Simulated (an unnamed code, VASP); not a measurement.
**Two plane-wave programs on Ta2N**

```xyz
3
Lattice="3.0615 0.0000 0.0000 -1.5307 2.6513 0.0000 0.0000 0.0000 4.9161" Properties=species:S:1:pos:R:3 pbc="T T T"
Ta    1.5307    0.8838    3.6708
Ta    0.0000    1.7675    1.2453
N     0.0000    0.0000    0.0000
```

Alike in both runs: task single point; functional LDA; k mesh 18 × 18 × 10; occupations gaussian, width 0.15 eV; no spin polarisation.

|  | VASP | unnamed code |
| --- | --- | --- |
| version | VASP 6.6.1 | unnamed code |
| potentials or method | VASP PAW LDA potentials, release 64 (Ta_sv_GW, N) | scalar-relativistic, plane waves, PAW |
| plane-wave cutoff (eV) | 700 | 520 |
| valence electrons in the cell | 31 | 31 |

|  | VASP | unnamed code | unnamed code less VASP |
| --- | --- | --- | --- |
| gap on the k mesh at the Fermi level (eV) | none | none | - |
| pressure (GPa) | -7.0 | -7.8 | -0.81 |
| traceless stress, the component that is largest in VASP (GPa) | -3.77 | -3.65 | +0.124 |
| rms of the force components (eV/Å) | 0.029 | 0.013 | -0.0165 |

The unnamed code warns that its potentials were made for another functional, while VASP's fit it. LDA's correlation is that of Perdew and Zunger in VASP and of Perdew and Wang (1992) in the unnamed code. Atom by atom the forces differ by 0.016 eV/Å (rms over components). A gap of «none» marks a metal or a gap that the smearing closes.

Spin-orbit coupling is off throughout.

Cost of the runs:

|  | VASP | unnamed code |
| --- | --- | --- |
| wall time | not given | 19 s |
| run on | 1 core | 2 threads |
| processor | Intel Xeon 6975P-C (Granite Rapids) | Arm Neoverse N1 |
| launch command | `mpirun -np 1 vasp_std > vasp.out` | `dft run input.yaml --threads 2 --pin off --max-ram 4096MiB --backend cpu --events-out ev --progress --plain --runs-dir out` |

Each run was timed once on a shared host, so it is rough. A time includes anything else that the run computed. The unnamed code was a development build.
